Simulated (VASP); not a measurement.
A run of VASP 6.6.1 is set up as follows.

INCAR

```
PREC = Accurate
ENCUT = 600
EDIFF = 1E-6
ISMEAR = 0
SIGMA = 0.15
LREAL = False
LASPH = True
NELM = 120
ALGO = Normal
ISIF = 2
LWAVE = False
LCHARG = False
GGA = PE
NBANDS = 35
GGA_COMPAT = False
```

Contents of KPOINTS:

```
regular mesh
0
Gamma
  2 2 2
```

File POSCAR:

```
Cs3InO2
1.0
    5.6635244910      0.0000000000      0.0000000000
    0.0000000000      5.6635244910      0.0000000000
    0.0000000000      0.0000000000      6.9016357589
Cs In O
3 1 2
Direct
    0.5000000000      0.5000000000      1.1660572266
    0.0000000000      0.5000000000      0.6831448662
    0.5000000000      0.0000000000      0.6831448662
    0.0000000000      0.0000000000      0.2052716879
    0.5000000000      0.5000000000      0.5297502350
    0.0000000000      0.0000000000     -0.0827332619
```

Potentials or basis: VASP PAW PBE potentials, release 64 (Cs_sv, In_d, O).

Launch:

```sh
$ cat potpaw_PBE.64/Cs_sv/POTCAR potpaw_PBE.64/In_d/POTCAR potpaw_PBE.64/O/POTCAR > POTCAR
$ mpirun -np 1 vasp_std > vasp.out
```

**Question.** What does it give for the largest force?

**Answer.** 0.152 eV/Å.

**Question.** Estimate the band gap on the k mesh.

**Answer.** 0.18 eV (least direct gap 0.29 eV).

Stress tensor (GPa, compression positive):
```
-0.13  0.00  0.00
 0.00 -0.13  0.00
 0.00  0.00  0.32
```

Caveat: the k points lie up to 0.55 Å⁻¹ apart; spin-orbit coupling is left out, which moves the levels of the heavy elements. A k mesh can miss the band edges.

Time and hardware: the PBE single point behind this (6 atoms in its input) took 64 s on one MPI rank of Intel Xeon 8481C. The host was shared with other jobs.
